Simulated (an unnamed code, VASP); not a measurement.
# One calculation of GeSe, two programs

```
Ge Se
1.0
    11.25603    0.00000    0.00000
     0.00000    3.78719    0.00000
     0.00000    0.00000    4.66436
Ge Se
4 4
Direct
  0.12910 0.25000 0.11900
  0.87090 0.75000 0.88100
  0.37090 0.75000 0.61900
  0.62910 0.25000 0.38100
  0.84928 0.25000 0.51547
  0.15072 0.75000 0.48453
  0.65072 0.75000 0.01547
  0.34928 0.25000 0.98453
```

Alike in both runs: task single point; functional LDA; k mesh 2 × 6 × 4; occupations gaussian, width 0.1 eV; no spin polarisation.

```csv
,VASP,unnamed code
version,VASP 6.6.1,unnamed code
potentials or method,"VASP PAW LDA potentials, release 64 (Ge_d, Se), cutoff 500 eV","scalar-relativistic, plane waves, PAW"
valence electrons in the cell,80,120
```

|  | VASP | unnamed code | unnamed code less VASP |
| --- | --- | --- | --- |
| gap on the k mesh at the Fermi level (eV) | 0.78 | 0.80 | +0.015 |
| least direct gap on the mesh (eV) | 0.78 | 0.80 | +0.015 |
| pressure (GPa) | -2.7 | -2.8 | -0.11 |
| traceless stress, the component that is largest in VASP (GPa) | -0.36 | -0.35 | +0.007 |
| rms of the force components (eV/Å) | 0.035 | 0.017 | -0.0181 |

LDA's correlation is that of Perdew and Zunger in VASP and of Perdew and Wang (1992) in the unnamed code. Atom by atom the forces differ by 0.020 eV/Å (rms over components). VASP's potentials hold 80 valence electrons a cell and the unnamed code's 120, so a difference there can come from the potentials and not from the codes.

Time and hardware:

|  | VASP | unnamed code |
| --- | --- | --- |
| wall time | not given | 3 s |
| run on | 1 core | 4 threads |
| processor | AMD EPYC 7R13 | Intel Xeon 6975P-C (Granite Rapids) |
| launch command | `mpirun -np 1 vasp_std > vasp.out` | `dft run input.yaml --threads 4 --pin off --max-ram 12288MiB --backend cpu --events-out ev --progress --plain --runs-dir out` |

Each run was timed once on a shared host, so it is rough. A run may also have computed things that aren't shown. The unnamed code was a development build. These times show the scale of the cost.
